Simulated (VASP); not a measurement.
# Mo (C2/m) in VASP: further runs

The runs below take Mo through single point, with B3LYP, PBEsol.

All numbers are computed with VASP 6.6.1; they aren't measurements. Logs are shortened: lines on timing, memory, paths and dates and some standing lists are left out, and cuts for length are marked.

### 1 The cell of the first run

It takes space group C2/m (No. 12, monoclinic). The conventional cell has a = 3.157 Å, b = 4.449 Å, c = 2.730 Å, α = 90.00°, β = 124.05°, γ = 90.00°. Within 3.6 Å of Mo (site symmetry 2/m) lie 14 Mo at 2.73 to 3.17 Å.

### 2 Single point, B3LYP

The input, POSCAR:

```
Mo
1.0
    3.0250079433      0.0000214214     -0.9045686633
   -1.5118910504      2.2246364800      0.4544419851
   -0.8163941259     -0.0023109094      2.6052183422
Mo
1
Direct
    0.0000000000      0.0000000000      0.5000000000
```

The input, INCAR.step1:

```
ALGO     = Normal         # electronic algorithm
EDIFF    = 1E-5           # SCF threshold, eV
ENCUT    = 400            # plane-wave cutoff, eV
GGA      = PE             # functional
GGA_COMPAT= False        
ISIF     = 2              # what is computed and relaxed
ISMEAR   = -1             # smearing method
LASPH    = True           # aspherical terms in the spheres
LCHARG   = False          # write CHGCAR
LREAL    = False          # projectors in reciprocal space
LWAVE    = True           # write WAVECAR
NBANDS   = 13             # bands
NELM     = 120            # most SCF steps
PREC     = Accurate       # precision mode
SIGMA    = 0.05           # smearing width, eV
```

The input, INCAR.step2:

```
AEXX     = 0.2            # exact-exchange fraction
AGGAC    = 0.81         
AGGAX    = 0.72         
ALDAC    = 0.19         
ALGO     = Normal         # electronic algorithm
EDIFF    = 1E-6           # SCF threshold, eV
ENCUT    = 400            # plane-wave cutoff, eV
GGA      = B3             # functional
GGA_COMPAT= False        
ISIF     = 2              # what is computed and relaxed
ISMEAR   = -1             # smearing method
ISTART   = 1            
LASPH    = True           # aspherical terms in the spheres
LCHARG   = False          # write CHGCAR
LHFCALC  = True           # exact exchange
LREAL    = False          # projectors in reciprocal space
LWAVE    = False          # write WAVECAR
NBANDS   = 13             # bands
NELM     = 120            # most SCF steps
PREC     = Accurate       # precision mode
PRECFOCK = Normal       
SIGMA    = 0.05           # smearing width, eV
```

The input, KPOINTS:

```
k-points
0
Gamma
  6 6 5
```

Potentials or basis: VASP PAW PBE potentials, release 64 (Mo_sv).

The run is started by

```
$ cat potpaw_PBE.64/Mo_sv/POTCAR > POTCAR
$ cp INCAR.step1 INCAR
$ mpirun -np 1 vasp_std > vasp.out
$ cp INCAR.step2 INCAR
$ mpirun -np 1 vasp_std > vasp.out
```

OUTCAR:

```text
AEXX = 0.2
   EDIFF = 1E-6
   ENCUT = 400
   GGA = B3
   ISIF = 2
   ISMEAR = -1
   ISTART = 1
   LASPH = True
   LHFCALC = True
   LREAL = False
   NELM = 120
   PREC = Accurate
   PRECFOCK = Normal

 ion  position               nearest neighbor table
   1  0.000  0.000  0.500-

  LATTYP: Found a base centered monoclinic cell.
 ALAT       =     3.1573592643
 B/A-ratio  =     1.4091828869
 C/A-ratio  =     0.8646911240
 COS(beta)  =    -0.5598814760

  Lattice vectors:

 A1 = (   1.5118910504,  -2.2246364800,  -0.4544419851)
 A2 = (   1.5131168929,   2.2246579014,  -0.4501266782)
 A3 = (  -0.8163941259,  -0.0023109094,   2.6052183422)

Analysis of symmetry for initial positions (statically):
=====================================================================
 Subroutine PRICEL returns:
 Original cell was already a primitive cell.

 Routine SETGRP: Setting up the symmetry group for a
 base centered monoclinic supercell.

 Subroutine GETGRP returns: Found  4 space group operations
 (whereof  4 operations were pure point group operations)
 out of a pool of  4 trial point group operations.

The static configuration has the point symmetry C_2h.

Analysis of symmetry for dynamics (positions and initial velocities):
=====================================================================
 Subroutine PRICEL returns:
 Original cell was already a primitive cell.

 Routine SETGRP: Setting up the symmetry group for a
 base centered monoclinic supercell.

 Subroutine GETGRP returns: Found  4 space group operations
 (whereof  4 operations were pure point group operations)
 out of a pool of  4 trial point group operations.

The dynamic configuration has the point symmetry C_2h.

 Subroutine INISYM returns: Found  4 space group operations
 (whereof  4 operations are pure point group operations),
 and found     1 'primitive' translations

----------------------------------------------------------------------------------------

                                     Primitive cell

  volume of cell :      15.8892

  direct lattice vectors                    reciprocal lattice vectors
     3.025007943  0.000021421 -0.904568663     0.364821878  0.224543152  0.114522968
    -1.511891050  2.224636480  0.454441985     0.000128048  0.449509018  0.000438855
    -0.816394126 -0.002310909  2.605218342     0.126648981 -0.000445672  0.423532430

  length of vectors
     3.157359264  2.727881877  2.730140531     0.443429972  0.449509251  0.442063210

  position of ions in fractional coordinates (direct lattice)
     0.000000000  0.000000000  0.500000000

  ion indices of the primitive-cell ions
   primitive index   ion index
                 1           1

----------------------------------------------------------------------------------------

 KPOINTS: k-points

Automatic generation of k-mesh.
 Grid dimensions read from file:
 generate k-points for:    6    6    5

 Generating k-lattice:

  Cartesian coordinates                     Fractional coordinates (reciprocal lattice)
     0.060803646  0.037423859  0.019087161     0.166666667 -0.000000000 -0.000000000
     0.000021341  0.074918170  0.000073142    -0.000000000  0.166666667  0.000000000
     0.025329796 -0.000089134  0.084706486     0.000000000  0.000000000  0.200000000

  Length of vectors
     0.073904995  0.074918208  0.088412642

  Shift w.r.t. Gamma in fractional coordinates (k-lattice)
     0.000000000  0.000000000  0.000000000

 Subroutine IBZKPT returns following result:
 ===========================================

 Found     55 irreducible k-points:

 Following reciprocal coordinates:
            Coordinates               Weight
  0.000000  0.000000  0.000000      1.000000
  0.166667 -0.000000  0.000000      4.000000
  0.333333 -0.000000  0.000000      4.000000
  0.500000 -0.000000  0.000000      2.000000
 -0.000000  0.166667  0.000000      2.000000
  0.166667  0.166667 -0.000000      4.000000
[... 16 lines left out ...]
  0.500000  0.166667  0.200000      4.000000
 -0.333333  0.166667  0.200000      2.000000
 [... further k-points ...]
   k-points           NKPTS =     55   k-points in BZ     NKDIM =    180   number of bands    NBANDS=     13
   number of dos      NEDOS =    301   number of ions     NIONS =      1
   total plane-waves  NPLWV =   7776
   dimension x,y,z NGX =    24 NGY =   18 NGZ =   18
   dimension x,y,z NGXF=    48 NGYF=   36 NGZF=   36
   ions per type =               1
   NGX,Y,Z   is equivalent  to a cutoff of  12.64, 10.97, 10.96 a.u.
   NGXF,Y,Z  is equivalent  to a cutoff of  25.27, 21.94, 21.92 a.u.
 SYSTEM =  unknown system
   PREC   = accura    normal or accurate (medium, high low for compatibility)
   ISTART =      1    job   : 0-new  1-cont  2-samecut
   ICHARG =      0    charge: 1-file 2-atom 10-const
   ISPIN  =      1    spin polarized calculation?
   LNONCOLLINEAR =      F non collinear calculations
   LSORBIT =      F    spin-orbit coupling
   LASPH  =      T    aspherical Exc in radial PAW
   ENCUT  =  400.0 eV  29.40 Ry    5.42 a.u.   5.15  4.45  4.45*2*pi/ulx,y,z
   NELM   =    120;   NELMIN=  2; NELMDL=  0     # of ELM steps
   EDIFF  = 0.1E-05   stopping-criterion for ELM
   LREAL  =      F    real-space projection
   EDIFFG = 0.1E-04   stopping-criterion for IOM
   NSW    =      0    number of steps for IOM
   IBRION =     -1    ionic relax: 0-MD 1-quasi-New 2-CG
   NFREE  =      0    steps in history (QN), initial steepest desc. (CG)
   ISIF   =      2    stress and relaxation
   ISYM   =      3    0-nonsym 1-usesym 2-fastsym
   POTIM  = 0.5000    time-step for ionic-motion
   TEBEG  =    0.0;   TEEND  =   0.0 temperature during run
   PSTRESS=    0.0 pullay stress
   NELECT =      14.0000    total number of electrons
   NUPDOWN=      -1.0000    fix difference up-down
   EMIN   =  10.00;   EMAX   =-10.00  energy-range for DOS
   EFERMI =   0.00;   METHOD = LEGACY
   ISMEAR =    -1;   SIGMA  =   0.05  broadening in eV -4-tet -1-fermi 0-gaus
   EFERMI_NEDOS =   21; number of points for ismear=-14 and -15
   IALGO  =     38    algorithm
   IMIX   =      1    mixing-type and parameters
     AMIX     =   0.40;   BMIX     =  1.00
     AMIX_MAG =   1.60;   BMIX_MAG =  1.00
  volume/ion in A,a.u.               =      15.89       107.23
  Fermi-wavevector in a.u.,A,eV,Ry     =   1.569461  2.965851 33.513975  2.463208
  Thomas-Fermi vector in A             =   2.671340
   LORBIT       =      0    0 simple, 1 ext, 2 COOP (PROOUT), +10 PAW based schemes
   GGA     = B3    functional components
   LHFCALC =     T    Hartree Fock is set to
   PRECFOCK=normal    Normal, Fast or Accurate (Low or Medium for compatibility)
   ENCUT4O =  -1.0   cutoff for four orbital integrals eV
   NKREDX  =     1    reduce k-point grid by
   NKREDY  =     1    reduce k-point grid by
   NKREDZ  =     1    reduce k-point grid by
   AEXX    =    0.2000 exact exchange contribution
   HFSCREEN=    0.0000 screening length (either q_TF or 0.3 A-1)
   HFSCREENC=   0.0000 screening length for correlation (either q_TF or 0.3 A-1)
   ENCUTFOCK=  -1.0 apply spherical cutoff to Coloumb kernel
   IVDW    =     0    specifies the selected vdW correction
   LEPSILON=     F    determine dielectric tensor
   LRPA    =     F    only Hartree local field effects (RPA)
 non-spin polarized calculation
  energy-cutoff  :      400.00
  volume of cell :       15.89
 maximum number of plane-waves:       321
 NGX is ok and might be reduce to    24

 number of electron      14.0000000 magnetization

 Free energy of the ion-electron system (eV)
  ---------------------------------------------------
  ext. energy  EPLUGINS =         0.00000000
  ---------------------------------------------------
  free energy    TOTEN  =       -12.20416144 eV

  energy without entropy =      -12.20410727  energy(sigma->0) =      -12.20413436

 E-fermi :  12.4476     XC(G=0): -10.5974

 val. band max:       12.0979922055   @ k =  -0.1667   0.0000   0.2000
 cond. band min:      12.7906650846   @ k =   0.0000   0.1667   0.2000
 fundamental gap:      0.6926728791
 Fermi energy:        12.4476493580

 k-point     1 :       0.0000    0.0000    0.0000
  band No.  band energies     occupation
      1     -52.2671      2.00000
      2     -24.4937      2.00000
      3     -24.4257      2.00000
      4     -24.4118      2.00000
      5       4.3358      2.00000
      6      10.3596      2.00000
      7      10.4273      2.00000
      8      10.9170      2.00000
      9      15.0738      0.00000
     10      15.1558      0.00000
     11      28.3922      0.00000
     12      28.4556      0.00000
     13      28.8686      0.00000

 k-point     2 :       0.1667   -0.0000    0.0000
  band No.  band energies     occupation
      1     -52.2014      2.00000
      2     -24.8513      2.00000
      3     -24.5519      2.00000
      4     -24.4213      2.00000
      5       5.5184      2.00000
      6       9.7765      2.00000
      7      10.3874      2.00000
      8      12.0325      1.99950
      9      14.5448      0.00000
     10      15.1398      0.00000
     11      29.1714      0.00000
     12      30.0732      0.00000
     13      30.5707      0.00000

 k-point     3 :       0.3333   -0.0000    0.0000
  band No.  band energies     occupation
      1     -52.0679      2.00000
      2     -25.5798      2.00000
      3     -24.7701      2.00000
      4     -24.4233      2.00000
      5       6.7043      2.00000
      6       8.7337      2.00000
      7      11.4022      2.00000
      8      14.8752      0.00000
      9      15.4726      0.00000
     10      15.6604      0.00000
     11      27.3303      0.00000
     12      27.8892      0.00000
     13      34.6006      0.00000

 k-point     4 :       0.5000   -0.0000    0.0000
  band No.  band energies     occupation
      1     -52.0000      2.00000
      2     -25.9269      2.00000
      3     -24.8740      2.00000
      4     -24.4250      2.00000
      5       6.3954      2.00000
      6       8.2759      2.00000
      7      14.3360      0.00000
      8      15.1627      0.00000
      9      15.7918      0.00000
     10      17.8639      0.00000
     11      24.9718      0.00000
     12      25.7708      0.00000
     13      31.0317      0.00000

 k-point     5 :      -0.0000    0.1667    0.0000
  band No.  band energies     occupation
      1     -52.1953      2.00000
      2     -24.8173      2.00000
      3     -24.5877      2.00000
      4     -24.4530      2.00000
      5       5.5467      2.00000
      6      10.0479      2.00000
      7      10.5217      2.00000
      8      11.8002      2.00000
      9      14.2686      0.00000
     10      15.1183      0.00000
     11      29.0361      0.00000
     12      30.4001      0.00000
     13      30.7136      0.00000
[... 257 lines left out ...]
 k-point    22 :       0.3333    0.1667    0.2000
  band No.  band energies     occupation
      1     -51.9393      2.00000
      2     -25.7747      2.00000
      3     -25.0590      2.00000
      4     -24.7464      2.00000
      5       7.4692      2.00000
      6       9.8356      2.00000
      7      10.0924      2.00000
      8      13.3998      0.00000
      9      17.4685      0.00000
     10      19.8374      0.00000
     11      24.5096      0.00000
     12      28.6911      0.00000
     13      29.6798      0.00000

 k-point    23 :       0.5000    0.1667    0.2000
  band No.  band energies     occupation
      1     -52.0097      2.00000
      2     -25.4500      2.00000
      3     -24.9201      2.00000
      4     -24.7626      2.00000
      5       7.9783      2.00000
      6       9.5554      2.00000
      7      10.4867      2.00000
      8      12.8469      0.00068
      9      14.9392      0.00000
     10      17.0075      0.00000
     11      27.9598      0.00000
     12      30.6426      0.00000
     13      32.3204      0.00000

 k-point    24 :      -0.3333    0.1667    0.2000
  band No.  band energies     occupation
      1     -52.1299      2.00000
      2     -24.9586      2.00000
      3     -24.6889      2.00000
      4     -24.6731      2.00000
      5       6.6770      2.00000
      6      10.6567      2.00000
      7      10.8084      2.00000
      8      11.8111      1.99999
      9      11.8867      1.99997
     10      16.0331      0.00000
     11      30.6344      0.00000
     12      30.6936      0.00000
     13      32.3252      0.00000

 [... further k-points ...]
[... 5 lines left out ...]
  --------------------------------------------------------------------------------------
  -------------------------------------------------------------------------------------
  Total        0.0272299      0.0242525      0.0298595      0.0000018     -0.0000048     -0.0029789
  in kB        2.7457169      2.4454881      3.0108715      0.0001849     -0.0004821     -0.3003801
  external PRESSURE =       2.7340255 kB  Pullay stress =       0.0000000 kB

 VOLUME and BASIS-vectors are now :
 -----------------------------------------------------------------------------
  energy-cutoff  :      400.00
  volume of cell :       15.89
      direct lattice vectors                 reciprocal lattice vectors
     3.025007943  0.000021421 -0.904568663     0.364821878  0.224543152  0.114522968
    -1.511891050  2.224636480  0.454441985     0.000128048  0.449509018  0.000438855
    -0.816394126 -0.002310909  2.605218342     0.126648981 -0.000445672  0.423532430

 POSITION                                       TOTAL-FORCE (eV/Angst)
 -----------------------------------------------------------------------------------
     -0.40820     -0.00116      1.30261         0.000000      0.000000     -0.000000
 -----------------------------------------------------------------------------------
    total drift:                                0.000000     -0.000000     -0.000000

  FREE ENERGIE OF THE ION-ELECTRON SYSTEM (eV)
  ---------------------------------------------------
  free  energy   TOTEN  =       -12.2041614445 eV

  energy  without entropy=      -12.2041072736  energy(sigma->0) =      -12.20413436
```

Run time: 24 min. Hardware: 1 thread of Intel Xeon 8259CL, shared host; peak memory 0.14 GiB.

Results:

```yaml
Free_energy: -12.2042 eV
Pressure: 0.3 GPa
Band_gap_on_the_k_mesh: zero (bands 7 and 8 overlap by 4.53 eV)
```

Levels at points of the mesh, in eV from the Fermi level:
| k point | band 3 | band 4 | band 5 | band 6 | band 7 | band 8 | band 9 | band 10 | band 11 | band 12 |
| --- | --- | --- | --- | --- | --- | --- | --- | --- | --- | --- |
| (0.00, 0.00, 0.00) | -36.87 | -36.86 | -8.11 | -2.09 | -2.02 | -1.53 | 2.63 | 2.71 | 15.94 | 16.01 |
| (0.50, 0.00, 0.00) | -37.32 | -36.87 | -6.05 | -4.17 | 1.89 | 2.72 | 3.34 | 5.42 | 12.52 | 13.32 |
| (0.00, 0.50, 0.00) | -37.40 | -36.90 | -6.07 | -4.01 | 2.14 | 2.47 | 3.08 | 5.60 | 12.86 | 13.08 |

Caveat: the k points lie up to 0.52 Å⁻¹ apart, too coarse for converged energies and pressures of a metal; the PAW data sets were made with another functional, which shifts forces and pressure a little.

### 3 Single point, PBEsol

This run uses another cell than the first one, of 14.00 Å³/atom.

The input, INCAR:

```
SYSTEM = Mo
  PREC = Accurate
  ENCUT = 520
  EDIFF = 1E-6
  ISMEAR = -1
  SIGMA = 0.05
  LREAL = .FALSE.
  LASPH = .TRUE.
  NELM = 60
  ALGO = Normal
  ISIF = 2
  LWAVE = .FALSE.
  LCHARG = .FALSE.
  GGA = PS
  NBANDS = 13
```

The input, KPOINTS:

```
regular mesh
0
G
  11 11 10
  0 0 0
```

The input, POSCAR:

```
Mo
1.0
    2.8906603076     -0.0001357127     -0.9052739846
   -1.4445266964      2.1575817953      0.4549126488
   -0.8166754198     -0.0023225376      2.5002747904
Mo
1
Direct
    0.0000000000      0.0000000000      0.5000000000
```

Potentials or basis: VASP PAW PBE potentials, release 64 (Mo_sv).

The run is started by

```
$ cat potpaw_PBE.64/Mo_sv/POTCAR > POTCAR
$ mpirun -np 1 vasp_std > vasp.out
```

It took 17 s on 1 thread of Intel Xeon Platinum 8559C (Emerald Rapids), shared host; peak memory 0.17 GiB.

The run converged. Its results:

```
Free energy            : -11.6457 eV
Pressure               : 30.8 GPa
Band gap on the k mesh : zero (bands 7 and 8 overlap by 5.69 eV)
```

Levels at points of the mesh, in eV from the Fermi level:
| k point | band 5 | band 6 | band 7 | band 8 | band 9 | band 10 |
| --- | --- | --- | --- | --- | --- | --- |
| (0.00, 0.00, 0.00) | -7.62 | -1.70 | -1.60 | -1.51 | 1.82 | 1.88 |
| (0.00, 0.00, 0.50) | -6.06 | -3.92 | 1.89 | 2.13 | 2.61 | 5.65 |

Caveat: the cell stands under pressure; the PAW data sets were made with another functional, which shifts forces and pressure a little.

(Part 1 of 2 ends here.)

The gap in the log of VASP goes by the Fermi energy; the results here count the filled bands.